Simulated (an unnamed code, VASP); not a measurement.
**ZrS2: VASP beside the unnamed code**

```xyz
6
Lattice="3.6492 0.0000 0.0000 -1.8246 3.1603 0.0000 0.0000 0.0000 23.3346" Properties=species:S:1:pos:R:3 pbc="T T T"
Zr    0.0000    0.0000    5.9587
Zr   -1.8246    2.1069   12.3160
S     0.0000    2.1069    7.4173
S     1.8246    1.0534    4.5000
S    -1.8246    4.2138   13.7746
S     0.0000    3.1603   10.8573
```

Alike in both runs: task single point; functional PBE; dispersion D3(BJ); k mesh 9 × 9 × 1; occupations gaussian, width 0.05 eV; no spin polarisation.

|  | VASP | unnamed code |
| --- | --- | --- |
| version | VASP 6.6.1 | unnamed code |
| potentials or method | VASP PAW PBE potentials, release 64 (Zr_sv, S) | scalar-relativistic, plane waves, PAW |
| plane-wave cutoff (eV) | 400 | 420 |
| valence electrons in the cell | 48 | 48 |

|  | VASP | unnamed code | unnamed code less VASP |
| --- | --- | --- | --- |
| gap on the k mesh at the Fermi level (eV) | 1.06 | 1.06 | +0.002 |
| least direct gap on the mesh (eV) | 1.68 | 1.67 | -0.004 |
| rms of the force components (eV/Å) | 0.020 | 0.019 | -0.0011 |

How long it took:

- unnamed code: 40 s of wall time on 1 thread of an Arm Neoverse N1, started by `dft run input.yaml --threads 1 --pin off --max-ram 3072MiB --backend cpu --events-out ev --progress --plain --runs-dir out`.

Each run was timed once on a host shared with other jobs, which can slow it. A time includes anything else that the run computed. The unnamed code was a development build. These times show the scale of the cost.
